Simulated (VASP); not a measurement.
# CsCdCl3 (Pm-3m) in VASP: further runs

The runs below take CsCdCl3 through single point, with LDA.

Program: VASP 6.6.1. These are calculated values, not measurements. Logs are shortened: lines on timing, memory, paths and dates and some standing lists are left out, and cuts for length are marked.

**1. The cell of the first run**

It takes space group Pm-3m (No. 221, cubic). The conventional cell has a = 5.204 Å, b = 5.204 Å, c = 5.204 Å, α = 90.00°, β = 90.00°, γ = 90.00°. Cs (site symmetry m-3m) has 12 Cl at 3.68 Å and 8 Cd at 4.51 Å within 4.8 Å. Cd (site symmetry m-3m) has 6 Cl at 2.60 Å within 3.4 Å. Cl (site symmetry 4/mmm) has 2 Cd at 2.60 Å within 3.4 Å.

**2. Single point, LDA**

Input file INCAR:

```
SYSTEM = CsCdCl3
PREC     = Accurate       ! precision mode
ENCUT    = 630            ! plane-wave cutoff, eV
EDIFF    = 1E-6           ! SCF threshold, eV
ISMEAR   = 0              ! smearing method
SIGMA    = 0.02           ! smearing width, eV
LREAL    = .FALSE.        ! projectors in reciprocal space
LASPH    = .TRUE.         ! aspherical terms in the spheres
NELM     = 120            ! most SCF steps
ALGO     = Normal         ! electronic algorithm
ISIF     = 2              ! what is computed and relaxed
LWAVE    = .FALSE.        ! write WAVECAR
LCHARG   = .TRUE.         ! write CHGCAR
LELF     = .TRUE.         ! ELF
LVHAR    = .TRUE.       
NBANDS   = 33             ! bands
GGA_COMPAT= .FALSE.
```

Input file KPOINTS:

```
regular mesh
0
G
  6 6 6
  0 0 0
```

Input file POSCAR:

```
CsCdCl3
1.0
    5.2041975209      0.0000000000      0.0000000000
    0.0000000000      5.2041975209      0.0000000000
    0.0000000000      0.0000000000      5.2041975209
Cs Cd Cl
1 1 3
Direct
    0.0000000000      0.0000000000      0.0000000000
    0.5000000000      0.5000000000      0.5000000000
    0.0000000000      0.5000000000      0.5000000000
    0.5000000000      0.0000000000      0.5000000000
    0.5000000000      0.5000000000      0.0000000000
```

Potentials or basis: VASP PAW LDA potentials, release 64 (Cs_sv, Cd_sv_GW, Cl).

The run is started by

```
$ cat potpaw_LDA.64/Cs_sv/POTCAR potpaw_LDA.64/Cd_sv_GW/POTCAR potpaw_LDA.64/Cl/POTCAR > POTCAR
$ mpirun -np 1 vasp_std > vasp.out
```

OUTCAR:

```text
SYSTEM = CsCdCl3
   PREC = Accurate
   ENCUT = 630
   EDIFF = 1E-6
   ISMEAR = 0
   LREAL = .FALSE.
   LASPH = .TRUE.
   NELM = 120
   ISIF = 2

 ion  position               nearest neighbor table
   1  0.000  0.000  0.000-
   2  0.500  0.500  0.500-   3 2.60   4 2.60   5 2.60   5 2.60   4 2.60   3 2.60
   3  0.000  0.500  0.500-   2 2.60   2 2.60
   4  0.500  0.000  0.500-   2 2.60   2 2.60
   5  0.500  0.500  0.000-   2 2.60   2 2.60

  LATTYP: Found a simple cubic cell.
 ALAT       =     5.2041975209

  Lattice vectors:

 A1 = (   5.2041975209,   0.0000000000,   0.0000000000)
 A2 = (   0.0000000000,   5.2041975209,   0.0000000000)
 A3 = (   0.0000000000,   0.0000000000,   5.2041975209)

Analysis of symmetry for initial positions (statically):
=====================================================================
 Subroutine PRICEL returns:
 Original cell was already a primitive cell.

 Routine SETGRP: Setting up the symmetry group for a
 simple cubic supercell.

 Subroutine GETGRP returns: Found 48 space group operations
 (whereof 48 operations were pure point group operations)
 out of a pool of 48 trial point group operations.

The static configuration has the point symmetry O_h .

Analysis of symmetry for dynamics (positions and initial velocities):
=====================================================================
 Subroutine PRICEL returns:
 Original cell was already a primitive cell.

 Routine SETGRP: Setting up the symmetry group for a
 simple cubic supercell.

 Subroutine GETGRP returns: Found 48 space group operations
 (whereof 48 operations were pure point group operations)
 out of a pool of 48 trial point group operations.

The dynamic configuration has the point symmetry O_h .

 Subroutine INISYM returns: Found 48 space group operations
 (whereof 48 operations are pure point group operations),
 and found     1 'primitive' translations

----------------------------------------------------------------------------------------

                                     Primitive cell

  volume of cell :     140.9488

  direct lattice vectors                    reciprocal lattice vectors
     5.204197521  0.000000000  0.000000000     0.192152584  0.000000000  0.000000000
     0.000000000  5.204197521  0.000000000     0.000000000  0.192152584  0.000000000
     0.000000000  0.000000000  5.204197521     0.000000000  0.000000000  0.192152584

  length of vectors
     5.204197521  5.204197521  5.204197521     0.192152584  0.192152584  0.192152584

  position of ions in fractional coordinates (direct lattice)
     0.000000000  0.000000000  0.000000000
     0.500000000  0.500000000  0.500000000
     0.000000000  0.500000000  0.500000000
     0.500000000  0.000000000  0.500000000
     0.500000000  0.500000000  0.000000000

  ion indices of the primitive-cell ions
   primitive index   ion index
                 1           1
                 2           2
                 3           3
                 4           4
                 5           5

----------------------------------------------------------------------------------------

 KPOINTS: regular mesh

Automatic generation of k-mesh.
 Grid dimensions read from file:
 generate k-points for:    6    6    6

 Generating k-lattice:

  Cartesian coordinates                     Fractional coordinates (reciprocal lattice)
     0.032025431  0.000000000  0.000000000     0.166666667  0.000000000  0.000000000
     0.000000000  0.032025431  0.000000000     0.000000000  0.166666667  0.000000000
     0.000000000  0.000000000  0.032025431     0.000000000  0.000000000  0.166666667

  Length of vectors
     0.032025431  0.032025431  0.032025431

  Shift w.r.t. Gamma in fractional coordinates (k-lattice)
     0.000000000  0.000000000  0.000000000

 Subroutine IBZKPT returns following result:
 ===========================================

 Found     20 irreducible k-points:

 Following reciprocal coordinates:
            Coordinates               Weight
  0.000000  0.000000  0.000000      1.000000
  0.166667  0.000000  0.000000      6.000000
  0.333333  0.000000  0.000000      6.000000
  0.500000  0.000000  0.000000      3.000000
  0.166667  0.166667  0.000000     12.000000
  0.333333  0.166667  0.000000     24.000000
[... 12 lines left out ...]
  0.500000  0.500000  0.333333      6.000000
  0.500000  0.500000  0.500000      1.000000
   k-points           NKPTS =     20   k-points in BZ     NKDIM =     20   number of bands    NBANDS=     33
   number of dos      NEDOS =    301   number of ions     NIONS =      5
   total plane-waves  NPLWV = 110592
   dimension x,y,z NGX =    48 NGY =   48 NGZ =   48
   dimension x,y,z NGXF=    96 NGYF=   96 NGZF=   96
   ions per type =               1   1   3
   NGX,Y,Z   is equivalent  to a cutoff of  15.33, 15.33, 15.33 a.u.
   NGXF,Y,Z  is equivalent  to a cutoff of  30.67, 30.67, 30.67 a.u.
 SYSTEM =  CsCdCl3
   PREC   = accura    normal or accurate (medium, high low for compatibility)
   ISTART =      0    job   : 0-new  1-cont  2-samecut
   ICHARG =      2    charge: 1-file 2-atom 10-const
   ISPIN  =      1    spin polarized calculation?
   LNONCOLLINEAR =      F non collinear calculations
   LSORBIT =      F    spin-orbit coupling
   LASPH  =      T    aspherical Exc in radial PAW
   ENCUT  =  630.0 eV  46.30 Ry    6.80 a.u.  10.65 10.65 10.65*2*pi/ulx,y,z
   NELM   =    120;   NELMIN=  2; NELMDL= -5     # of ELM steps
   EDIFF  = 0.1E-05   stopping-criterion for ELM
   LREAL  =      F    real-space projection
   EDIFFG = 0.1E-04   stopping-criterion for IOM
   NSW    =      0    number of steps for IOM
   IBRION =     -1    ionic relax: 0-MD 1-quasi-New 2-CG
   NFREE  =      0    steps in history (QN), initial steepest desc. (CG)
   ISIF   =      2    stress and relaxation
   ISYM   =      2    0-nonsym 1-usesym 2-fastsym
   POTIM  = 0.5000    time-step for ionic-motion
   TEBEG  =    0.0;   TEEND  =   0.0 temperature during run
   PSTRESS=    0.0 pullay stress
   NELECT =      50.0000    total number of electrons
   NUPDOWN=      -1.0000    fix difference up-down
   EMIN   =  10.00;   EMAX   =-10.00  energy-range for DOS
   EFERMI =   0.00;   METHOD = LEGACY
   ISMEAR =     0;   SIGMA  =   0.02  broadening in eV -4-tet -1-fermi 0-gaus
   EFERMI_NEDOS =   21; number of points for ismear=-14 and -15
   IALGO  =     38    algorithm
   IMIX   =      4    mixing-type and parameters
     AMIX     =   0.40;   BMIX     =  1.00
     AMIX_MAG =   1.60;   BMIX_MAG =  1.00
  volume/ion in A,a.u.               =      28.19       190.23
  Fermi-wavevector in a.u.,A,eV,Ry     =   1.158896  2.189996 18.273162  1.343040
  Thomas-Fermi vector in A             =   2.295494
   LORBIT       =      0    0 simple, 1 ext, 2 COOP (PROOUT), +10 PAW based schemes
   GGA     = CA    functional components
   LHFCALC =     F    Hartree Fock is set to
   AEXX    =    0.0000 exact exchange contribution
   IVDW    =     0    specifies the selected vdW correction
   LEPSILON=     F    determine dielectric tensor
   LRPA    =     F    only Hartree local field effects (RPA)
 non-spin polarized calculation
 Gauss-broadening in eV      SIGMA  =   0.02
  energy-cutoff  :      630.00
  volume of cell :      140.95
 maximum number of plane-waves:      5088
 NGX is ok and might be reduce to    48

 number of electron      50.0000001 magnetization

 Free energy of the ion-electron system (eV)
  ---------------------------------------------------
  ext. energy  EPLUGINS =         0.00000000
  ---------------------------------------------------
  free energy    TOTEN  =       -16.85471961 eV

  energy without entropy =      -16.85471961  energy(sigma->0) =      -16.85471961

 E-fermi :   0.5891     XC(G=0):  -9.1754

 val. band max:        0.4102895244   @ k =   0.5000   0.5000   0.5000
 cond. band min:       1.9515699328   @ k =   0.0000   0.0000   0.0000
 fundamental gap:      1.5412804084
 Fermi energy:         0.5891045990

 k-point     1 :       0.0000    0.0000    0.0000
  band No.  band energies     occupation
      1     -99.5844      2.00000
      2     -60.9834      2.00000
      3     -60.9834      2.00000
      4     -60.9834      2.00000
      5     -18.5250      2.00000
      6     -13.1291      2.00000
[... 25 lines left out ...]
     32       7.5874      0.00000
     33      11.5343      0.00000

 k-point     2 :       0.1667    0.0000    0.0000
  band No.  band energies     occupation
      1     -99.5844      2.00000
      2     -60.9834      2.00000
      3     -60.9834      2.00000
      4     -60.9834      2.00000
      5     -18.5226      2.00000
      6     -13.0963      2.00000
[... 25 lines left out ...]
     32       7.8631      0.00000
     33      11.0437      0.00000

 k-point     3 :       0.3333    0.0000    0.0000
  band No.  band energies     occupation
      1     -99.5844      2.00000
      2     -60.9834      2.00000
      3     -60.9834      2.00000
      4     -60.9834      2.00000
      5     -18.5177      2.00000
      6     -13.0265      2.00000
[... 25 lines left out ...]
     32       8.5548      0.00000
     33      10.1322      0.00000

 k-point     4 :       0.5000    0.0000    0.0000
  band No.  band energies     occupation
      1     -99.5844      2.00000
      2     -60.9834      2.00000
      3     -60.9834      2.00000
      4     -60.9834      2.00000
      5     -18.5152      2.00000
      6     -12.9887      2.00000
[... 529 lines left out ...]
     32       9.0088      0.00000
     33       9.5171      0.00000

 k-point    19 :       0.5000    0.5000    0.3333
  band No.  band energies     occupation
      1     -99.5844      2.00000
      2     -60.9834      2.00000
      3     -60.9834      2.00000
      4     -60.9834      2.00000
      5     -18.5035      2.00000
      6     -12.6629      2.00000
[... 25 lines left out ...]
     32       8.9971      0.00000
     33       9.2190      0.00000

 k-point    20 :       0.5000    0.5000    0.5000
  band No.  band energies     occupation
      1     -99.5844      2.00000
      2     -60.9834      2.00000
      3     -60.9834      2.00000
      4     -60.9834      2.00000
      5     -18.5021      2.00000
      6     -12.6239      2.00000
[... 25 lines left out ...]
     32       8.9197      0.00000
     33       8.9421      0.00000

------------------------ aborting loop because EDIFF is reached ----------------------------------------

  FORCE on cell =-STRESS in cart. coord.  units (eV):
  Direction    XX          YY          ZZ          XY          YZ          ZX
  --------------------------------------------------------------------------------------
  -------------------------------------------------------------------------------------
  Total       -1.7290785     -1.7290785     -1.7290785     -0.0000000     -0.0000000     -0.0000000
  in kB      -19.6545890    -19.6545890    -19.6545890     -0.0000000     -0.0000000     -0.0000000
  external PRESSURE =     -19.6545890 kB  Pullay stress =       0.0000000 kB

 VOLUME and BASIS-vectors are now :
 -----------------------------------------------------------------------------
  energy-cutoff  :      630.00
  volume of cell :      140.95
      direct lattice vectors                 reciprocal lattice vectors
     5.204197521  0.000000000  0.000000000     0.192152584  0.000000000  0.000000000
     0.000000000  5.204197521  0.000000000     0.000000000  0.192152584  0.000000000
     0.000000000  0.000000000  5.204197521     0.000000000  0.000000000  0.192152584

 POSITION                                       TOTAL-FORCE (eV/Angst)
 -----------------------------------------------------------------------------------
      0.00000      0.00000      0.00000         0.000000      0.000000      0.000000
      2.60210      2.60210      2.60210         0.000000      0.000000      0.000000
      0.00000      2.60210      2.60210         0.000000      0.000000      0.000000
      2.60210      0.00000      2.60210         0.000000      0.000000      0.000000
      2.60210      2.60210      0.00000         0.000000      0.000000      0.000000
 -----------------------------------------------------------------------------------
    total drift:                                0.000000     -0.000000     -0.000000

  FREE ENERGIE OF THE ION-ELECTRON SYSTEM (eV)
  ---------------------------------------------------
  free  energy   TOTEN  =       -16.8547196105 eV

  energy  without entropy=      -16.8547196105  energy(sigma->0) =      -16.85471961
```

It took 1.9 min on 1 thread of Intel Xeon Platinum 8259CL at 2.50GHz (Skylake/Cascade Lake), shared host; peak memory 0.34 GiB.

Results:

```yaml
Free_energy: -16.8547 eV
Pressure: -2.0 GPa
Band_gap_on_the_k_mesh: 1.54 eV (least direct gap 2.13 eV)
```

Levels at points of the mesh, in eV from the valence-band top:
```tsv
k point	band 22	band 23	band 24	band 25	band 26	band 27	band 28	band 29
(0.00, 0.00, 0.00)	-0.91	-0.59	-0.59	-0.59	1.54	5.57	5.89	5.89
(0.50, 0.00, 0.00)	-0.91	-0.91	-0.85	-0.85	4.27	6.91	7.22	7.73
(0.50, 0.50, 0.00)	-1.07	-1.07	-0.29	-0.01	6.06	7.06	7.06	7.65
(0.50, 0.50, 0.50)	-0.27	-0.27	0.00	0.00	5.66	5.66	5.66	7.28
```

Caveat: spin-orbit coupling is left out, which moves the levels of the heavy elements. A k mesh can miss the band edges.

**3. Single point, LDA**

This run uses another cell than the first one, of 28.12 Å³/atom.

Input file INCAR:

```
SYSTEM = CsCdCl3
PREC = Accurate
ENCUT = 500
EDIFF = 1E-6
ISMEAR = 0
SIGMA = 0.02
LREAL = .False.
LASPH = .True.
NELM = 120
ALGO = Normal
ISIF = 2
LWAVE = .False.
LCHARG = .True.
LELF = .True.
LVHAR = .True.
NBANDS = 29
GGA_COMPAT = .False.
```

Input file KPOINTS:

```
regular mesh
0
Gamma
  6 6 6
  0 0 0
```

Changes to POSCAR since step 2:

```diff
@@ -2,5 +2,5 @@
 1.0
-    5.2041975209      0.0000000000      0.0000000000
-    0.0000000000      5.2041975209      0.0000000000
-    0.0000000000      0.0000000000      5.2041975209
+    5.2000000000      0.0000000000      0.0000000000
+    0.0000000000      5.2000000000      0.0000000000
+    0.0000000000      0.0000000000      5.2000000000
 Cs Cd Cl
```

Potentials or basis: VASP PAW LDA potentials, release 64 (Cs_sv, Cd, Cl).

The run is started by

```
$ cat potpaw_LDA.64/Cs_sv/POTCAR potpaw_LDA.64/Cd/POTCAR potpaw_LDA.64/Cl/POTCAR > POTCAR
$ mpirun -np 1 vasp_std > vasp.out
```

Wall time 96 s (1 thread of Intel Xeon (Emerald Rapids), shared host); peak memory 0.24 GiB.

The run converged. Its results:

| Item | Value |
| --- | --- |
| Free energy | -16.8073 eV |
| Pressure | -1.7 GPa |
| Band gap on the k mesh | 1.54 eV (least direct gap 2.12 eV) |

Levels at points of the mesh, in eV from the valence-band top:
```csv
k point,band 17,band 18,band 19,band 20,band 21,band 22,band 23,band 24,band 25,band 26
"(0.00, 0.00, 0.00)",-0.91,-0.91,-0.58,-0.58,-0.58,1.54,5.57,5.89,5.89,7.17
"(0.50, 0.00, 0.00)",-1.14,-0.91,-0.91,-0.85,-0.85,4.28,6.92,7.22,7.74,8.01
"(0.50, 0.50, 0.00)",-1.12,-1.07,-1.07,-0.29,-0.01,6.07,7.06,7.06,7.65,8.07
"(0.50, 0.50, 0.50)",-0.27,-0.27,-0.27,0.00,0.00,5.66,5.66,5.66,7.29,7.87
```

Caveat: spin-orbit coupling is left out, which moves the levels of the heavy elements.

**4. Single point, LDA**

This run uses another cell than the first one, of 28.12 Å³/atom.

Input file INCAR:

```
SYSTEM = CsCdCl3
PREC = Accurate
ENCUT = 500
EDIFF = 1E-6
ISMEAR = 0
SIGMA = 0.1
LREAL = .False.
LASPH = .True.
NELM = 120
ALGO = Normal
ISIF = 2
LWAVE = .False.
LCHARG = .False.
NBANDS = 29
GGA_COMPAT = .False.
```

Input file KPOINTS:

```
regular mesh
0
Gamma
  4 4 4
  0 0 0
```

POSCAR is that of step 3.

The run is started by

```
$ cat potpaw_LDA.64/Cs_sv/POTCAR potpaw_LDA.64/Cd/POTCAR potpaw_LDA.64/Cl/POTCAR > POTCAR
$ mpirun -np 1 vasp_std > vasp.out
```

Run time: 32 s. Hardware: 1 thread of Intel Xeon 8481C, shared host; peak memory 0.21 GiB.

Results (log left out):

```yaml
Free_energy: -16.8070 eV
Pressure: -1.7 GPa
Band_gap_on_the_k_mesh: 1.54 eV (least direct gap 2.12 eV)
```

Levels at points of the mesh, in eV from the valence-band top:
| k point | band 17 | band 18 | band 19 | band 20 | band 21 | band 22 | band 23 | band 24 | band 25 | band 26 |
| --- | --- | --- | --- | --- | --- | --- | --- | --- | --- | --- |
| (0.00, 0.00, 0.00) | -0.91 | -0.91 | -0.58 | -0.58 | -0.58 | 1.54 | 5.57 | 5.89 | 5.89 | 7.17 |
| (0.50, 0.00, 0.00) | -1.14 | -0.91 | -0.91 | -0.85 | -0.85 | 4.28 | 6.92 | 7.22 | 7.74 | 8.01 |
| (0.50, 0.50, 0.00) | -1.12 | -1.07 | -1.07 | -0.29 | -0.01 | 6.07 | 7.06 | 7.06 | 7.65 | 8.07 |
| (0.50, 0.50, 0.50) | -0.27 | -0.27 | -0.27 | 0.00 | 0.00 | 5.66 | 5.66 | 5.66 | 7.29 | 7.87 |

Caveat: spin-orbit coupling is left out, which moves the levels of the heavy elements. A hybrid or GW would open this gap; LDA tends to underestimate it.

**5. Summary**

```tsv
potentials or basis	cell	k mesh	cutoff (eV)	smearing	gap on the mesh (eV)	pressure (GPa)
VASP PAW LDA potentials, release 64 (Cs_sv, Cd_sv_GW, Cl)	a = 5.204 Å, 5 atoms	6 × 6 × 6	630	gaussian 0.02 eV	1.54	-2.0
VASP PAW LDA potentials, release 64 (Cs_sv, Cd, Cl)	a = 5.200 Å, 5 atoms	6 × 6 × 6	500	gaussian 0.02 eV	1.54	-1.7
VASP PAW LDA potentials, release 64 (Cs_sv, Cd, Cl)	a = 5.200 Å, 5 atoms	4 × 4 × 4	500	gaussian 0.1 eV	1.54	-1.7
```

Alike in all rows: task single point; level LDA; no spin polarisation.

Caveats: spin-orbit coupling is left out, which moves the levels of the heavy elements.

Absolute energies hang on the potentials; compare differences alone.
